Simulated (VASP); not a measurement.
Here is a VASP 6.6.1 calculation.

INCAR

```
PREC = Accurate
ENCUT = 520
EDIFF = 1E-6
ISMEAR = -1
SIGMA = 0.1
LREAL = F
LASPH = T
NELM = 60
ALGO = Normal
ISIF = 2
LWAVE = F
LCHARG = F
GGA = CA
NBANDS = 17
```

KPOINTS

```
regular mesh
0
Gamma
  19 19 11
```

POSCAR

```
Hf
1.0
    3.1183974870      0.0000000000      0.0000000000
   -1.5591987435      2.7006114428      0.0000000000
    0.0000000000      0.0000000000      4.9475473501
Hf
2
Direct
    0.3333333333      0.6666666667      0.2500000000
    0.6666666667      0.3333333333      0.7500000000
```

Potentials or basis: VASP PAW LDA potentials, release 64 (Hf_pv).

Command:

```bash
$ cat potpaw_LDA.64/Hf_pv/POTCAR > POTCAR
$ mpirun -np 1 vasp_std > vasp.out
```

Question: Estimate the pressure.

Answer: 0.1 GPa.

Question: Predict the band gap on the k mesh.

Answer: Zero (bands 10 and 11 overlap by 1.52 eV).

Caveat: spin-orbit coupling is left out, which moves the levels of the heavy elements.

Time and hardware: the LDA single point behind this (2 atoms in its input) took 46 s of wall time on one MPI rank of Intel Xeon 6975P-C (Granite Rapids). The host was shared with other jobs.
